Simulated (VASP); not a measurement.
# SiGe (Pmma) in VASP: settings compared, part 2 of 2

VASP 6.6.1.

## 3. Single point, r2SCAN

The input, POSCAR:

```
SiGe
1.0
    3.9252813520      0.0000000000      0.0000000000
    0.0000000000      3.9305886215      0.0000000000
    0.0000000000      0.0000000000      5.5368564576
Si Ge
2 2
Direct
    0.7500000000      0.0000000000      0.8799877308
    0.2500000000      0.0000000000      0.1200122692
    0.2500000000      0.5000000000      0.3693836835
    0.7500000000      0.5000000000      0.6306163165
```

The input, INCAR.step1:

```
SYSTEM = SiGe
PREC = Accurate ; ENCUT = 550
ISMEAR = 0 ; SIGMA = 0.01
LREAL = .FALSE. ; LASPH = .TRUE.
NELM = 120 ; NBANDS = 26
GGA = PE ; ALGO = Normal
EDIFF = 1E-5 ; LWAVE = .TRUE.
LCHARG = .FALSE. ; GGA_COMPAT = .FALSE.
```

The input, INCAR.step2:

```
SYSTEM = SiGe
PREC = Accurate ; ENCUT = 550
EDIFF = 1E-6 ; ISMEAR = 0
SIGMA = 0.01 ; LREAL = .FALSE.
LASPH = .TRUE. ; NELM = 120
ALGO = Normal ; ISIF = 2
LWAVE = .FALSE. ; LCHARG = .TRUE.
METAGGA = R2SCAN ; LMIXTAU = .TRUE.
LELF = .TRUE. ; LVHAR = .TRUE.
NBANDS = 26 ; ISTART = 1
GGA_COMPAT = .FALSE.
```

The input, KPOINTS:

```
regular mesh
0
G
  4 4 2
  0 0 0
```

Potentials or basis: VASP PAW PBE potentials, release 64 (Si, Ge_d).

Started as:

```console
cat potpaw_PBE.64/Si/POTCAR potpaw_PBE.64/Ge_d/POTCAR > POTCAR
cp INCAR.step1 INCAR
mpirun -np 1 vasp_std > vasp.out
cp INCAR.step2 INCAR
mpirun -np 1 vasp_std > vasp.out
```

OUTCAR:

```text
SYSTEM = SiGe
   PREC = Accurate
   ENCUT = 550
   EDIFF = 1E-6
   ISMEAR = 0
   LREAL = .FALSE.
   LASPH = .TRUE.
   NELM = 120
   ISIF = 2
   METAGGA = R2SCAN
   ISTART = 1

 ion  position               nearest neighbor table
   1  0.750  0.000  0.880-   2 2.37   2 2.37   4 2.40   4 2.40
   2  0.250  0.000  0.120-   1 2.37   1 2.37   3 2.40   3 2.40
   3  0.250  0.500  0.369-   2 2.40   2 2.40   4 2.44   4 2.44
   4  0.750  0.500  0.631-   1 2.40   1 2.40   3 2.44   3 2.44

  LATTYP: Found a simple orthorhombic cell.
 ALAT       =     3.9252813520
 B/A-ratio  =     1.0013520737
 C/A-ratio  =     1.4105629536

  Lattice vectors:

 A1 = (   3.9252813520,   0.0000000000,   0.0000000000)
 A2 = (   0.0000000000,   3.9305886215,   0.0000000000)
 A3 = (   0.0000000000,   0.0000000000,   5.5368564576)

Analysis of symmetry for initial positions (statically):
=====================================================================
 Subroutine PRICEL returns:
 Original cell was already a primitive cell.

 Routine SETGRP: Setting up the symmetry group for a
 simple orthorhombic supercell.

 Subroutine GETGRP returns: Found  8 space group operations
 (whereof  4 operations were pure point group operations)
 out of a pool of  8 trial point group operations.

The static configuration has the point symmetry C_2h.
 The point group associated with its full space group is D_2h.

Analysis of symmetry for dynamics (positions and initial velocities):
=====================================================================
 Subroutine PRICEL returns:
 Original cell was already a primitive cell.

 Routine SETGRP: Setting up the symmetry group for a
 simple orthorhombic supercell.

 Subroutine GETGRP returns: Found  8 space group operations
 (whereof  4 operations were pure point group operations)
 out of a pool of  8 trial point group operations.

The dynamic configuration has the point symmetry C_2h.
[... 114 lines left out ...]
   IALGO  =     38    algorithm
   IMIX   =      4    mixing-type and parameters
     AMIX     =   0.40;   BMIX     =  1.00
     AMIX_MAG =   1.60;   BMIX_MAG =  1.00
  volume/ion in A,a.u.               =      21.36       144.12
  Fermi-wavevector in a.u.,A,eV,Ry     =   1.227378  2.319409 20.496599  1.506458
  Thomas-Fermi vector in A             =   2.362344
   LORBIT       =      0    0 simple, 1 ext, 2 COOP (PROOUT), +10 PAW based schemes
   METAGGA = R2SCAN    functional components
   LHFCALC =     F    Hartree Fock is set to
   AEXX    =    0.0000 exact exchange contribution
   IVDW    =     0    specifies the selected vdW correction
   LEPSILON=     F    determine dielectric tensor
   LRPA    =     F    only Hartree local field effects (RPA)
 non-spin polarized calculation
 Gauss-broadening in eV      SIGMA  =   0.01
  energy-cutoff  :      550.00
  volume of cell :       85.43
 maximum number of plane-waves:      2558
   NGX = 15   NGY = 15   NGZ = 21

 number of electron      36.0000046 magnetization

 Free energy of the ion-electron system (eV)
  ---------------------------------------------------
  ext. energy  EPLUGINS =         0.00000000
  ---------------------------------------------------
  free energy    TOTEN  =       -45.09035140 eV

  energy without entropy =      -45.09035140  energy(sigma->0) =      -45.09035140

 E-fermi :   5.3354     XC(G=0): -10.3575

 val. band max:        5.2768329218   @ k =   0.0000   0.0000   0.0000
 cond. band min:       5.8820691951   @ k =   0.5000   0.5000   0.0000
 fundamental gap:      0.6052362733
 Fermi energy:         5.3353782417

 k-point     1 :       0.0000    0.0000    0.0000
  band No.  band energies     occupation
      1     -19.9715      2.00000
      2     -19.8792      2.00000
      3     -19.8684      2.00000
      4     -19.8283      2.00000
      5     -19.8241      2.00000
      6     -19.7721      2.00000
[... 511 lines left out ...]
     25      10.5815      0.00000
     26      10.5815      0.00000

------------------------ aborting loop because EDIFF is reached ----------------------------------------

  FORCE on cell =-STRESS in cart. coord.  units (eV):
  Direction    XX          YY          ZZ          XY          YZ          ZX
  --------------------------------------------------------------------------------------
  -------------------------------------------------------------------------------------
  Total        0.2909327      0.3219717     -0.4639088      0.0000000      0.0000000      0.0000000
  in kB        5.4564659      6.0386052     -8.7006462      0.0000000      0.0000000      0.0000000
  external PRESSURE =       0.9314750 kB  Pullay stress =       0.0000000 kB

 VOLUME and BASIS-vectors are now :
 -----------------------------------------------------------------------------
  energy-cutoff  :      550.00
  volume of cell :       85.43
      direct lattice vectors                 reciprocal lattice vectors
     3.925281352  0.000000000  0.000000000     0.254758808  0.000000000  0.000000000
     0.000000000  3.930588622  0.000000000     0.000000000  0.254414821  0.000000000
     0.000000000  0.000000000  5.536856458     0.000000000  0.000000000  0.180607897

 POSITION                                       TOTAL-FORCE (eV/Angst)
 -----------------------------------------------------------------------------------
      2.94396      0.00000      4.87237        -0.000000      0.000000      0.029128
      0.98132      0.00000      0.66449        -0.000000      0.000000     -0.029128
      0.98132      1.96529      2.04522         0.000000     -0.000000     -0.036823
      2.94396      1.96529      3.49163        -0.000000      0.000000      0.036823
 -----------------------------------------------------------------------------------
    total drift:                                0.000000     -0.000000     -0.000000

  FREE ENERGIE OF THE ION-ELECTRON SYSTEM (eV)
  ---------------------------------------------------
  free  energy   TOTEN  =       -45.0903513968 eV

  energy  without entropy=      -45.0903513968  energy(sigma->0) =      -45.09035140
```

Run time: 3.7 min. Hardware: 1 thread of Intel Xeon 8481C, shared host; peak memory 0.21 GiB.

Results:

```
Free energy            : -45.0904 eV
Pressure               : 0.1 GPa
Largest force          : 0.037 eV/Å
Band gap on the k mesh : 0.61 eV (least direct gap 0.79 eV)
```

Forces on the atoms (eV/Å):
```
Si   0.000  0.000  0.029
Si   0.000  0.000 -0.029
Ge   0.000  0.000 -0.037
Ge   0.000  0.000  0.037
```

Caveat: the k points lie up to 0.57 Å⁻¹ apart; semilocal functionals underestimate gaps, and a narrow one can read as zero; the PAW data sets were made with another functional, which shifts forces and pressure a little.

## 4. Single point, PBE

The input, INCAR:

```
SYSTEM = SiGe
PREC = Accurate
ENCUT = 500
EDIFF = 1E-6
ISMEAR = 0
SIGMA = 0.01
LREAL = .False.
LASPH = .True.
NELM = 120
ALGO = Normal
ISIF = 2
LWAVE = .False.
LCHARG = .False.
GGA = PE
NBANDS = 26
GGA_COMPAT = .False.
```

The input, KPOINTS:

```
Automatic mesh
0
Gamma
  4 4 4
  0 0 0
```

POSCAR is that of step 3.

Started as:

```console
cat potpaw_PBE.64/Si/POTCAR potpaw_PBE.64/Ge_d/POTCAR > POTCAR
mpirun -np 1 vasp_std > vasp.out
```

Wall time 47 s (1 thread of AMD EPYC (Zen 3), shared host); peak memory 0.18 GiB.

Results (log left out):

| Item | Value |
| --- | --- |
| Free energy | -19.6473 eV |
| Pressure | 2.2 GPa |
| Largest force | 0.090 eV/Å |
| Band gap on the k mesh | 0.37 eV (least direct gap 0.58 eV) |

Forces in eV/Å, atoms in the order of the input:
```
Si   0.000  0.000  0.088
Si   0.000  0.000 -0.088
Ge   0.000  0.000 -0.090
Ge   0.000  0.000  0.090
```

Stress tensor (GPa, compression positive):
```
2.56 0.00 0.00
0.00 2.60 0.00
0.00 0.00 1.34
```

Levels at points of the mesh, in eV from the valence-band top:
```csv
k point,band 14,band 15,band 16,band 17,band 18,band 19,band 20,band 21,band 22,band 23
"(0.00, 0.00, 0.00)",-3.05,-3.04,-0.11,-0.06,0.00,0.58,0.77,1.64,2.49,2.50
"(0.50, 0.00, 0.00)",-6.00,-3.83,-3.83,-1.49,-1.49,2.19,2.19,4.59,4.59,5.07
"(0.00, 0.50, 0.00)",-5.62,-3.91,-3.76,-1.76,-1.20,1.86,2.55,4.53,4.93,4.99
"(0.50, 0.50, 0.00)",-8.04,-3.06,-3.06,-2.93,-2.93,0.41,0.41,1.02,1.02,9.40
"(0.00, 0.00, 0.50)",-3.75,-2.27,-2.06,-2.00,-1.75,0.73,1.24,2.93,3.13,5.41
"(0.50, 0.00, 0.50)",-7.27,-1.38,-1.38,-1.33,-1.33,0.80,0.80,3.45,3.45,3.50
"(0.00, 0.50, 0.50)",-7.00,-1.69,-1.39,-1.29,-1.01,0.37,1.24,3.11,3.34,3.58
"(0.50, 0.50, 0.50)",-7.91,-3.95,-3.95,-3.88,-3.88,4.26,4.26,4.47,4.47,4.68
```

Caveat: semilocal functionals underestimate gaps, and a narrow one can read as zero. A k mesh can miss the band edges.

## 5. Single point, PBE

The input, INCAR:

```
PREC = Accurate ; ENCUT = 500
EDIFF = 1E-6 ; ISMEAR = 0
SIGMA = 0.01 ; LREAL = False
LASPH = True ; NELM = 120
ALGO = Normal ; ISIF = 2
LWAVE = False ; LCHARG = True
GGA = PE ; LELF = True
LVHAR = True ; NBANDS = 26
GGA_COMPAT = False
```

The input, KPOINTS:

```
regular mesh
0
Gamma
  2 2 2
```

POSCAR is that of step 4.

Started as:

```console
cat potpaw_PBE.64/Si/POTCAR potpaw_PBE.64/Ge_d/POTCAR > POTCAR
mpirun -np 1 vasp_std > vasp.out
```

Wall time 16 s (1 thread of Intel Xeon 8481C, shared host); peak memory 0.18 GiB.

It converged, with:

- Free energy: -17.6970 eV
- Pressure: 4.3 GPa
- Largest force: 0.266 eV/Å
- Band gap on the k mesh: 0.37 eV (least direct gap 0.54 eV)

Forces in eV/Å, atoms in the order of the input:
```
Si   0.000  0.000  0.195
Si   0.000  0.000 -0.195
Ge   0.000  0.000 -0.266
Ge   0.000  0.000  0.266
```

Stress tensor (GPa, compression positive):
```
 6.90  0.00  0.00
 0.00  7.18  0.00
 0.00  0.00 -1.07
```

Levels at points of the mesh, in eV from the valence-band top:
```csv
k point,band 16,band 17,band 18,band 19,band 20,band 21
"(0.00, 0.00, 0.00)",-0.11,-0.06,0.00,0.54,0.72,1.65
"(0.50, 0.00, 0.00)",-3.86,-1.50,-1.50,2.15,2.15,4.56
"(0.00, 0.50, 0.00)",-3.81,-1.76,-1.22,1.83,2.51,4.47
"(0.50, 0.50, 0.00)",-3.10,-2.94,-2.94,0.40,0.40,0.96
"(0.00, 0.00, 0.50)",-2.07,-2.03,-1.78,0.70,1.20,2.90
"(0.50, 0.00, 0.50)",-1.39,-1.34,-1.34,0.79,0.79,3.41
"(0.00, 0.50, 0.50)",-1.42,-1.29,-1.03,0.37,1.23,3.06
"(0.50, 0.50, 0.50)",-3.96,-3.93,-3.93,4.26,4.26,4.43
```

Caveat: the k points lie up to 0.80 Å⁻¹ apart, too coarse for converged energies, forces and pressures; semilocal functionals underestimate gaps, and a narrow one can read as zero.

## 6. Summary

| level | k mesh | cutoff (eV) | gap on the mesh (eV) | pressure (GPa) | largest force (eV/Å) |
| --- | --- | --- | --- | --- | --- |
| PBEsol | 4 × 4 × 2 | 500 | 0.29 | -0.2 | 0.05 |
| r2SCAN | 4 × 4 × 2 | 550 | 0.61 | 0.1 | 0.04 |
| PBE | 4 × 4 × 4 | 500 | 0.37 | 2.2 | 0.09 |
| PBE | 2 × 2 × 2 | 500 | 0.37 | 4.3 | 0.27 |

Alike in all rows: task single point; potentials or basis VASP PAW PBE potentials, release 64 (Si, Ge_d); no spin polarisation; cell as given; smearing gaussian 0.01 eV.

Caveats: some runs use coarse meshes; semilocal functionals underestimate gaps, and a narrow one can read as zero; the PAW data sets were made with another functional, which shifts forces and pressure a little (at least some runs).

Absolute energies hang on the potentials; compare differences alone.
